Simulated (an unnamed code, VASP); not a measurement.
One calculation of Nb, two programs

Contents of INCAR:

```
PREC = Accurate ; ENCUT = 520
EDIFF = 1E-7 ; ISMEAR = 0
SIGMA = 0.15 ; LREAL = False
LASPH = True ; NELM = 80
ALGO = Fast ; ISIF = 2
LWAVE = False ; LCHARG = True
GGA = PS ; LELF = True
LVHAR = True ; NBANDS = 12
```

KPOINTS

```
regular mesh
0
Gamma
  20 20 20
```

POSCAR

```
Nb
1.0
    0.0000000000      2.1150000000      2.0304000000
    2.1150000000      0.0000000000      2.0304000000
    2.1150000000      2.1150000000      0.0000000000
Nb
1
Direct
    0.0000000000      0.0000000000      0.0000000000
```

Input for the unnamed code:

```yaml
crystal:
  lattice:
    - [0.0, 2.115, 2.0304]
    - [2.115, 0.0, 2.0304]
    - [2.115, 2.115, 0.0]
  atoms:
    - { symbol: Nb, position: [0.0, 0.0, 0.0] }
basis:
  ecutwfc: 420
kpoints:
  mp_grid: { grid: [20, 20, 20] }
hamiltonian:
  xc: pbesol
scf:
  occupations: { method: gaussian, width: 0.15 }
output:
  forces: true
  stress: true
  eigenvalues: true
```

Change from the starting cell: strain +0.000 along x and y, -0.040 along z, atoms carried along.

Alike in both runs: task single point; functional PBEsol; k mesh 20 × 20 × 20; occupations gaussian, width 0.15 eV; no spin polarisation.

```csv
,VASP,unnamed code
version,VASP 6.6.1,unnamed code
potentials or method,"VASP PAW PBE potentials, release 64 (Nb_sv)","scalar-relativistic, plane waves, PAW"
plane-wave cutoff (eV),520,420
valence electrons in the cell,13,13
```

|  | VASP | unnamed code | unnamed code less VASP |
| --- | --- | --- | --- |
| gap on the k mesh at the Fermi level (eV) | none | none | - |
| pressure (GPa) | -1.0 | -0.7 | +0.30 |
| traceless stress, the component that is largest in VASP (GPa) | -7.72 | -7.77 | -0.047 |

VASP's potentials were made for PBE, not for PBEsol. A gap of «none» marks a metal or a gap that the smearing closes.

Cost of the runs:

|  | unnamed code | VASP |
| --- | --- | --- |
| wall time | 3.6 s | not given |
| run on | 1 thread | 1 core |
| processor | not recorded | Intel Xeon Platinum 8559C (Emerald Rapids) |
| launch command | `dft run input.yaml --threads 1 --pin off --max-ram 1228MiB --backend cpu --events-out ev --progress --plain --runs-dir out` | `mpirun -np 1 vasp_std > vasp.out` |

Each run was timed once on a host shared with other jobs, which can slow it. A time includes anything else that the run computed. The unnamed code was a development build.
